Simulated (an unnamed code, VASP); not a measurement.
# Sb in VASP and in the unnamed code

```
Sb
1.0
     4.04183    0.00000    0.00000
    -2.02092    3.50033    0.00000
     0.00000    0.00000   27.10000
Sb
2
Direct
  0.33333 0.66667 0.25858
  0.66667 0.33333 0.31891
```

Alike in both runs: functional PBEsol; k mesh 12 × 12 × 1; occupations gaussian, width 0.03 eV; no spin polarisation.

The unnamed code relaxed the structure, and its values are those at the end. VASP's run is a single point on that final structure, the one shown.

|  | VASP | unnamed code |
| --- | --- | --- |
| version | VASP 6.6.1 | unnamed code |
| potentials or method | VASP PAW PBE potentials, release 64 (Sb_d_GW) | scalar-relativistic, plane waves, PAW |
| plane-wave cutoff (eV) | 400 | 420 |
| valence electrons in the cell | 30 | 30 |

|  | VASP | unnamed code | unnamed code less VASP |
| --- | --- | --- | --- |
| gap on the k mesh at the Fermi level (eV) | 1.15 | 1.15 | -0.002 |
| least direct gap on the mesh (eV) | 1.68 | 1.68 | +0.001 |

VASP's potentials were made for PBE, not for PBEsol, and the unnamed code warns of the same on its side. The unnamed code's warnings: slab cell height set, structure snapped to symmetry.

Spin-orbit coupling is off throughout.

How long it took:

- unnamed code: 23 s of wall time on 2 threads of an AMD EPYC 7R13 (Zen 3), started by `dft run input.yaml --threads 2 --pin off --max-ram 22528MiB --backend cpu --events-out ev --progress --plain --runs-dir out`.

Each time is that of a single run on a host shared with other jobs, which can slow it. The unnamed code's time covers its whole relaxation, of 7 steps. The unnamed code was a development build.
